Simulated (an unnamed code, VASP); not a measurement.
Two plane-wave programs on Al3GaN4

Contents of POSCAR:

```
Al3GaN4
1.0
    4.4386454846      0.0000000000      0.0000000000
    0.0000000000      4.4386454846      0.0000000000
    0.0000000000      0.0000000000      4.4386454846
Al Ga N
3 1 4
Direct
    0.5000000000      0.5000000000      0.0000000000
    0.5000000000      0.0000000000      0.5000000000
    0.0000000000      0.5000000000      0.5000000000
    0.0000000000      0.0000000000      0.0000000000
    0.7440501733      0.7440501733      0.2559498267
    0.7440501733      0.2559498267      0.7440501733
    0.2559498267      0.7440501733      0.7440501733
    0.2559498267      0.2559498267      0.2559498267
```

The input INCAR.step1:

```
PREC = Accurate ; ENCUT = 520
EDIFF = 1E-5 ; ISMEAR = 0
SIGMA = 0.02 ; LREAL = False
LASPH = True ; NELM = 60
ALGO = Normal ; ISIF = 2
LWAVE = True ; LCHARG = False
GGA = PE ; NBANDS = 31
KPAR = 4
```

INCAR.step2

```
PREC = Accurate ; ENCUT = 520
EDIFF = 1E-7 ; ISMEAR = 0
SIGMA = 0.02 ; LREAL = False
LASPH = True ; NELM = 60
ALGO = Normal ; ISIF = 2
LWAVE = False ; LCHARG = False
GGA = PE ; LHFCALC = True
HFSCREEN = 0.2079 ; PRECFOCK = Fast
ISTART = 1 ; NBANDS = 31
KPAR = 4
```

Contents of KPOINTS:

```
regular mesh
0
Gamma
  4 4 4
```

Input for the unnamed code:

```yaml
crystal:
  lattice:
    - [4.4386454846, 0.0, 0.0]
    - [0.0, 4.4386454846, 0.0]
    - [0.0, 0.0, 4.4386454846]
  atoms:
    - { symbol: Al, position: [0.5, 0.5, 0.0] }
    - { symbol: Al, position: [0.5, 0.0, 0.5] }
    - { symbol: Al, position: [0.0, 0.5, 0.5] }
    - { symbol: Ga, position: [0.0, 0.0, 0.0] }
    - { symbol: "N", position: [0.7440501733, 0.7440501733, 0.2559498267] }
    - { symbol: "N", position: [0.7440501733, 0.2559498267, 0.7440501733] }
    - { symbol: "N", position: [0.2559498267, 0.7440501733, 0.7440501733] }
    - { symbol: "N", position: [0.2559498267, 0.2559498267, 0.2559498267] }
basis:
  ecutwfc: 420
kpoints:
  mp_grid: { grid: [4, 4, 4] }
  band_path:
    path:
      - [[0.0, 0.0, 0.0], [0.0, 0.5, 0.0], [0.5, 0.5, 0.0], [0.0, 0.0, 0.0], [0.5, 0.5, 0.5], [0.0, 0.5, 0.0]]
      - [[0.5, 0.5, 0.5], [0.5, 0.5, 0.0]]
    npoints: 4
hamiltonian:
  xc: hse06
scf:
  occupations: { method: gaussian, width: 0.02 }
output:
  forces: true
  stress: true
  eigenvalues: true
  populations: true
  dos: { projected: true, de: 0.02 }
  bader: false
  write_density: true
  write_potential: true
  elf: true
  volumetric_format: npy
```

Alike in both runs: task single point; functional HSE06; k mesh 4 × 4 × 4; occupations gaussian, width 0.02 eV; no spin polarisation.

|  | VASP | unnamed code |
| --- | --- | --- |
| version | VASP 6.6.1 | unnamed code |
| potentials or method | VASP PAW PBE potentials, release 64 (Al, Ga_d, N) | scalar-relativistic, plane waves, PAW |
| plane-wave cutoff (eV) | 520 | 420 |
| valence electrons in the cell | 42 | 42 |

```tsv
	VASP	unnamed code	unnamed code less VASP
gap on the k mesh at the Fermi level (eV)	4.60	4.60	0.000
least direct gap on the mesh (eV)	4.60	4.60	0.000
pressure (GPa)	-5.6	-5.5	+0.12
rms of the force components (eV/Å)	0.043	0.045	+0.0023
```

Atom by atom the forces differ by 0.002 eV/Å (rms over components). The unnamed code's warnings: stress exchange threshold loose, stress scf threshold loose.

Run times:

|  | unnamed code | VASP |
| --- | --- | --- |
| wall time | 116 s | not given |
| run on | 2 threads | 4 cores (one MPI rank each) |
| processor | AMD EPYC 9R45 (Zen 5) | Intel Xeon Platinum 8259CL (Skylake/Cascade Lake) |
| launch command | `dft run input.yaml --threads 2 --pin off --max-ram 5120MiB --backend cpu --events-out ev --progress --plain --runs-dir out` | `mpirun -np 4 vasp_std > vasp.out` |

Each run was timed once on a host shared with other jobs, which can slow it. A run may also have computed things that aren't shown. The unnamed code was a development build. These times show the scale of the cost.
